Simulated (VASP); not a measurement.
The system is Fe.

```
CELL_PARAMETERS angstrom
-1.36970 1.36970 1.36970
1.36970 -1.36970 1.36970
1.36970 1.36970 -1.36970
ATOMIC_POSITIONS crystal
Fe 0.00000 0.00000 0.00000
```

This cell differs from its parent crystal: volume scaled by 0.980.

Base run:

```yaml
Program: VASP 6.6.1
Functional: PBE
Potentials_or_basis: VASP PAW PBE potentials, release 64 (Fe)
Cutoff: 520 eV
k_mesh: 22 × 22 × 22
Occupations: gaussian, width 0.05 eV
Spin: no spin polarisation
```

Its results: band gap on the k mesh zero (band 4 reaches 8.03 eV, above the bottom of band 5 at 5.86 eV); pressure 4.3 GPa.

Task: The run is repeated on the same cell with these changes: potentials or basis from VASP PAW PBE potentials, release 64 (Fe) to VASP PAW PBE potentials, release 64 (Fe_sv); cutoff from 520 eV to 600 eV; further incar settings from ALGO = Normal; EDIFF = 1e-06; NBANDS = 10 to ALGO = Normal; EDIFF = 1e-06; NBANDS = 14; valence electrons from 8 to 16. What comes out?

Result: Band gap on the k mesh zero (band 8 reaches 15.01 eV, above the bottom of band 9 at 12.81 eV); pressure 1.6 GPa.

Caveats: the run has no spin polarisation.

Cost: of two timed runs behind this (PBE single point), the shorter needed 19 s of wall time and the longer 28 s, on one MPI rank of AMD EPYC 7R13 (Zen 3) or Intel Xeon Platinum 8488C (Sapphire Rapids). Launch command: `mpirun -np 1 vasp_std > vasp.out`. The hosts were shared with other jobs.
